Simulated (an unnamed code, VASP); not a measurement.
CsCl in VASP and in the unnamed code

```xyz
2
Lattice="4.2000 0.0000 0.0000 0.0000 4.2000 0.0000 0.0000 0.0000 4.2000" Properties=species:S:1:pos:R:3 pbc="T T T"
Cs    0.0000    0.0000    0.0000
Cl    2.1000    2.1000    2.1000
```

Alike in both runs: task single point; functional r2SCAN; k mesh 6 × 6 × 6; occupations fermi-dirac, width 0.02 eV; no spin polarisation.

|  | VASP | unnamed code |
| --- | --- | --- |
| version | VASP 6.6.1 | unnamed-code development build |
| potentials or method | VASP PAW PBE potentials, release 64 (Cs_sv, Cl), cutoff 550 eV | plane waves, PAW datasets (generated hard set |
| valence electrons in the cell | 16 | 26 |

VASP gave:

| Property | Result |
| --- | --- |
| gap on the k mesh at the Fermi level (eV) | 5.79 |

What did the unnamed code give for the same quantities?

gap on the k mesh at the Fermi level (eV): 5.80.

VASP's potentials were made for PBE, not for r2SCAN. VASP's potentials hold 16 valence electrons a cell and the unnamed code's 26, so a difference there can come from the potentials and not from the codes.

Neither program's run includes spin-orbit coupling.

The command was `mpirun -np 1 vasp_std > vasp.out`.
